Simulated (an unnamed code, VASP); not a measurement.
CrCuO2 in VASP and in the unnamed code

```
Cu O Cr
1.0
     1.48670    0.85835    5.70000
    -1.48670    0.85835    5.70000
     0.00000   -1.71669    5.70000
Cu O Cr
1 2 1
Direct
  0.00000 0.00000 0.00000
  0.10792 0.10792 0.10792
  0.89208 0.89208 0.89208
  0.50000 0.50000 0.50000
```

Alike in both runs: task single point; functional PBE; k mesh 8 × 8 × 8; occupations fermi-dirac, width 0.02 eV; collinear spin; Hubbard terms Cr d U = 5.8 eV, Cu d U = 6.7 eV.

|  | VASP | unnamed code |
| --- | --- | --- |
| version | VASP 6.6.1 | unnamed code |
| potentials or method | VASP PAW PBE potentials, release 64 (Cu, O, Cr_pv) | PAW, plane waves, scalar-relativistic |
| plane-wave cutoff (eV) | 600 | 420 |
| valence electrons in the cell | 35 | 45 |

```csv
,VASP,unnamed code,unnamed code less VASP
pressure (GPa),10.8,10.8,-0.03
"traceless stress, the component that is largest in VASP (GPa)",-3.87,2.07,+5.942
rms of the force components (eV/Å),0.304,0.084,-0.2208
net moment per atom (μB),0.75,0.75,0.000
size of the moment on the site where the two differ most (μB),3.01,2.52,-0.485
```

Site moments also hang on the region over which each program counts them. The programs project onto different local orbitals, so the same U acts differently, and such runs can settle in different states. Atom by atom the forces differ by 0.388 eV/Å (rms over components). VASP's potentials hold 35 valence electrons a cell and the unnamed code's 45, so a difference there can come from the potentials and not from the codes.
